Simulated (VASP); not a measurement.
# SiGe (P6_3/mmc) in VASP: further runs, part 2 of 2

VASP 6.6.1.

## (3) Single point, PBE

INCAR

```
SYSTEM = SiGe
  PREC = Accurate
  ENCUT = 520
  EDIFF = 1E-7
  ISMEAR = -1
  SIGMA = 0.02
  LREAL = .FALSE.
  LASPH = .TRUE.
  NELM = 100
  ALGO = Normal
  ISIF = 2
  LWAVE = .FALSE.
  LCHARG = .TRUE.
  GGA = PE
  LELF = .TRUE.
  LVHAR = .TRUE.
  NBANDS = 26
```

KPOINTS

```
regular mesh
0
G
  6 6 4
  0 0 0
```

POSCAR

```
SiGe
1.0
    4.1812584869      0.0000000000      0.0000000000
   -2.0906292435      3.6210760695      0.0000000000
    0.0000000000      0.0000000000      5.5207042643
Ge Si
2 2
Direct
    0.3333333333      0.6666666667      0.2500000000
    0.6666666667      0.3333333333      0.7500000000
    0.6666666667      0.3333333333      0.2500000000
    0.3333333333      0.6666666667      0.7500000000
```

Potentials or basis: VASP PAW PBE potentials, release 64 (Ge_d, Si).

The run is started by

```console
$ cat potpaw_PBE.64/Ge_d/POTCAR potpaw_PBE.64/Si/POTCAR > POTCAR
$ mpirun -np 1 vasp_std > vasp.out
```

It took 32 s on 1 thread of Intel Xeon Platinum 8259CL at 2.50GHz (Skylake/Cascade Lake), shared host; peak memory 0.21 GiB.

The run converged. Its results:

* Free energy: -18.3151 eV
* Pressure: 1.9 GPa
* Band gap on the k mesh: zero (bands 18 and 19 overlap by 2.26 eV)

Stress tensor (GPa, compression positive):
```
2.32 0.00 0.00
0.00 2.32 0.00
0.00 0.00 0.97
```

Levels at points of the mesh, in eV from the Fermi level:
| k point | band 16 | band 17 | band 18 | band 19 | band 20 | band 21 |
| --- | --- | --- | --- | --- | --- | --- |
| (0.00, 0.00, 0.00) | -2.74 | -0.36 | -0.36 | 1.23 | 1.37 | 1.53 |
| (0.50, 0.00, 0.00) | -4.00 | -2.41 | -1.50 | -1.24 | 2.37 | 4.62 |
| (0.00, 0.00, 0.50) | -1.80 | -1.80 | -1.80 | -1.18 | -1.18 | 2.54 |
| (0.50, 0.00, 0.50) | -3.03 | -0.30 | -0.30 | 0.38 | 0.38 | 2.29 |

## (4) Single point, PBE

INCAR

```
ALGO = Normal
EDIFF = 1E-6
ENCUT = 500
GGA = PE
GGA_COMPAT = False
ISIF = 2
ISMEAR = -1
LASPH = True
LCHARG = False
LREAL = False
LWAVE = False
NBANDS = 26
NELM = 120
PREC = Accurate
SIGMA = 0.02
```

KPOINTS

```
k-points
0
Gamma
  8 8 1
```

POSCAR is that of step 3.

The run is started by

```console
$ cat potpaw_PBE.64/Ge_d/POTCAR potpaw_PBE.64/Si/POTCAR > POTCAR
$ mpirun -np 1 vasp_std > vasp.out
```

Wall time 9.8 s (1 thread of Intel Xeon 6975P-C (Granite Rapids), shared host); peak memory 0.18 GiB.

Results (log left out):

* Free energy: -20.4210 eV
* Pressure: 0.3 GPa
* Band gap on the k mesh: zero (bands 18 and 19 overlap by 0.92 eV)

Stress tensor (GPa, compression positive):
```
-1.61  0.00  0.00
 0.00 -1.61  0.00
 0.00  0.00  4.14
```

Levels at points of the mesh, in eV from the Fermi level:
| k point | band 16 | band 17 | band 18 | band 19 | band 20 | band 21 |
| --- | --- | --- | --- | --- | --- | --- |
| (0.00, 0.00, 0.00) | -2.17 | 0.21 | 0.21 | 1.79 | 1.95 | 2.07 |
| (0.50, 0.00, 0.00) | -3.44 | -1.85 | -0.93 | -0.69 | 2.92 | 5.17 |

Caveat: the k points lie up to 1.14 Å⁻¹ apart, too coarse for converged energies and pressures of a metal.

## (5) Single point, PBE

INCAR

```
SYSTEM = SiGe
PREC = Accurate
ENCUT = 500
EDIFF = 1E-6
ISMEAR = 1
SIGMA = 0.2
LREAL = .FALSE.
LASPH = .TRUE.
NELM = 120
ALGO = Normal
ISIF = 2
LWAVE = .FALSE.
LCHARG = .FALSE.
GGA = PE
NBANDS = 26
GGA_COMPAT = .FALSE.
```

KPOINTS

```
Automatic mesh
0
G
  6 6 4
  0 0 0
```

POSCAR is that of step 4.

Potentials or basis: VASP PAW PBE potentials, release 64 (Ge_d, Si).

The run is started by

```console
$ cat potpaw_PBE.64/Ge_d/POTCAR potpaw_PBE.64/Si/POTCAR > POTCAR
$ mpirun -np 1 vasp_std > vasp.out
```

OUTCAR:

```text
SYSTEM = SiGe
   PREC = Accurate
   ENCUT = 500
   EDIFF = 1E-6
   ISMEAR = 1
   LREAL = .FALSE.
   LASPH = .TRUE.
   NELM = 120
   ISIF = 2
   GGA = PE

 ion  position               nearest neighbor table
   1  0.333  0.667  0.250-   3 2.41   3 2.41   3 2.41   4 2.76   4 2.76
   2  0.667  0.333  0.750-   4 2.41   4 2.41   4 2.41   3 2.76   3 2.76
   3  0.667  0.333  0.250-   1 2.41   1 2.41   1 2.41   2 2.76   2 2.76
   4  0.333  0.667  0.750-   2 2.41   2 2.41   2 2.41   1 2.76   1 2.76

  LATTYP: Found a hexagonal cell.
 ALAT       =     4.1812584869
 C/A-ratio  =     1.3203451261
[... 803 lines left out ...]
  --------------------------------------------------------------------------------------
  -------------------------------------------------------------------------------------
  Total        1.1803009      1.1803009      0.5128702     -0.0000000      0.0000000      0.0000000
  in kB       22.6237283     22.6237283      9.8305737     -0.0000000      0.0000000      0.0000000
  external PRESSURE =      18.3593435 kB  Pullay stress =       0.0000000 kB

 VOLUME and BASIS-vectors are now :
 -----------------------------------------------------------------------------
  energy-cutoff  :      500.00
  volume of cell :       83.59
      direct lattice vectors                 reciprocal lattice vectors
     4.181258487  0.000000000  0.000000000     0.239162444  0.138080502  0.000000000
    -2.090629244  3.621076069  0.000000000     0.000000000  0.276161003  0.000000000
     0.000000000  0.000000000  5.520704264     0.000000000  0.000000000  0.181136310

 POSITION                                       TOTAL-FORCE (eV/Angst)
 -----------------------------------------------------------------------------------
     -0.00000      2.41405      1.38018        -0.000000      0.000000      0.000000
      2.09063      1.20703      4.14053        -0.000000     -0.000000      0.000000
      2.09063      1.20703      1.38018        -0.000000      0.000000      0.000000
     -0.00000      2.41405      4.14053         0.000000     -0.000000      0.000000
 -----------------------------------------------------------------------------------
    total drift:                               -0.000000      0.000000     -0.000000

  FREE ENERGIE OF THE ION-ELECTRON SYSTEM (eV)
  ---------------------------------------------------
  free  energy   TOTEN  =       -18.3142038578 eV

  energy  without entropy=      -18.3155794791  energy(sigma->0) =      -18.31466240
```

OSZICAR:

```text
N       E                     dE             d eps       ncg     rms          rms(c)
DAV:   1     0.259253857055E+03    0.25925E+03   -0.17432E+04  1284   0.293E+03
DAV:   2     0.223612829164E+02   -0.23689E+03   -0.22887E+03  1124   0.621E+02
DAV:   3    -0.168839326488E+02   -0.39245E+02   -0.38786E+02  1320   0.148E+02
DAV:   4    -0.184346879676E+02   -0.15508E+01   -0.15468E+01  1308   0.330E+01
DAV:   5    -0.184682467960E+02   -0.33559E-01   -0.33549E-01  1340   0.539E+00    0.480E+00
DAV:   6    -0.183672012883E+02    0.10105E+00   -0.53390E-02  1472   0.206E+00    0.282E+00
DAV:   7    -0.183122053882E+02    0.54996E-01   -0.76583E-02  1218   0.206E+00    0.174E-01
DAV:   8    -0.183136455190E+02   -0.14401E-02   -0.94056E-03  1372   0.106E+00    0.984E-02
DAV:   9    -0.183141120346E+02   -0.46652E-03   -0.57358E-04  1220   0.176E-01    0.390E-02
DAV:  10    -0.183141959535E+02   -0.83919E-04   -0.11426E-04  1410   0.722E-02    0.116E-02
DAV:  11    -0.183142025503E+02   -0.65968E-05   -0.13293E-05  1352   0.445E-02    0.373E-03
DAV:  12    -0.183142038604E+02   -0.13101E-05   -0.23132E-06  1036   0.132E-02    0.127E-03
DAV:  13    -0.183142038578E+02    0.26121E-08   -0.20817E-07   750   0.477E-03
   1 F= -.18314204E+02 E0= -.18314662E+02  d E =0.137562E-02
```

Wall time 16 s (1 thread of Intel Xeon 6975P-C (Granite Rapids), shared host); peak memory 0.19 GiB.

Results:

| Item | Value |
| --- | --- |
| Free energy | -18.3142 eV |
| Pressure | 1.8 GPa |
| Band gap on the k mesh | zero (bands 18 and 19 overlap by 2.26 eV) |

Levels at points of the mesh, in eV from the Fermi level:
```csv
k point,band 15,band 16,band 17,band 18,band 19,band 20,band 21,band 22
"(0.00, 0.00, 0.00)",-2.76,-2.76,-0.39,-0.39,1.20,1.35,1.51,1.51
"(0.50, 0.00, 0.00)",-4.14,-4.02,-2.44,-1.52,-1.27,2.35,4.60,5.11
"(0.00, 0.00, 0.50)",-1.83,-1.83,-1.83,-1.83,-1.21,-1.21,2.52,2.52
"(0.50, 0.00, 0.50)",-3.05,-3.05,-0.33,-0.33,0.36,0.36,2.26,2.26
```

## (6) The runs side by side

| level | k mesh | cutoff (eV) | smearing | grid for exact exchange (PRECFOCK) | share of exact exchange | screening parameter | gap on the mesh (eV) | pressure (GPa) |
| --- | --- | --- | --- | --- | --- | --- | --- | --- |
| HSE06 | 6 × 6 × 2 | 520 | fermi-dirac 0.02 eV | Normal | 0.25 | 0.2079 1/Å | none | 1.3 |
| PBE | 6 × 6 × 4 | 520 | fermi-dirac 0.02 eV | - | - | - | none | 1.9 |
| PBE | 8 × 8 × 1 | 500 | fermi-dirac 0.02 eV | - | - | - | none | 0.3 |
| PBE | 6 × 6 × 4 | 500 | methfessel-paxton 0.2 eV | - | - | - | none | 1.8 |

Alike in all rows: task single point; potentials or basis VASP PAW PBE potentials, release 64 (Ge_d, Si); no spin polarisation; cell as given.

Caveats: some runs use coarse meshes; the PAW data sets were made with another functional, which shifts forces and pressure a little (at least some runs).

Total energies depend on the potentials used, so only differences within one code and one set of settings carry meaning.
